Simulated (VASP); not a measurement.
# Ta4Au3: single point with PBE

System: Ta4Au3, a slab with vacuum.

```xyz
7
Lattice="2.9136 0.0000 0.0000 0.0000 2.9136 0.0000 0.0000 0.0000 27.2960" Properties=species:S:1:pos:R:3 pbc="T T T"
Ta    1.4568    1.4568    7.5000
Ta    1.4568    1.4568   11.5987
Ta    1.4568    1.4568   15.6973
Ta    1.4568    1.4568   19.7960
Au    0.0000    0.0000    9.5493
Au    0.0000    0.0000   13.6480
Au    0.0000    0.0000   17.7466
```

```json
{
  "Program": "VASP 6.6.1",
  "Task": "single point",
  "Functional": "PBE",
  "Potentials or basis": "VASP PAW PBE potentials, release 64 (Ta_pv, Au)",
  "Cutoff": "400 eV",
  "k mesh": "9 × 9 × 1",
  "Occupations": "fermi-dirac, width 0.05 eV",
  "Spin": "no spin polarisation"
}
```

* Largest force: 0.107 eV/Å
* Band gap on the k mesh: zero (an odd number of electrons rules out a gap without spin polarisation)

Forces in eV/Å, atoms in the order of the input:
```
Ta   0.000  0.000 -0.107
Ta   0.000  0.000 -0.014
Ta   0.000  0.000  0.014
Ta   0.000  0.000  0.107
Au   0.000  0.000 -0.035
Au   0.000  0.000  0.000
Au   0.000  0.000  0.035
```

Levels at points of the mesh, in eV from the Fermi level:
```
           k point  band 35  band 36  band 37  band 38  band 39  band 40  band 41  band 42  band 43  band 44
(0.00, 0.00, 0.00)    -2.09    -1.87    -1.73    -1.00    -0.26    -0.23     0.37     0.91     1.35     1.96
```

Wall time 3.8 min on 1 thread of Intel Xeon 8481C (shared host), peak memory 0.3 GiB.

Caveat: spin-orbit coupling is left out, which moves the levels of the heavy elements.
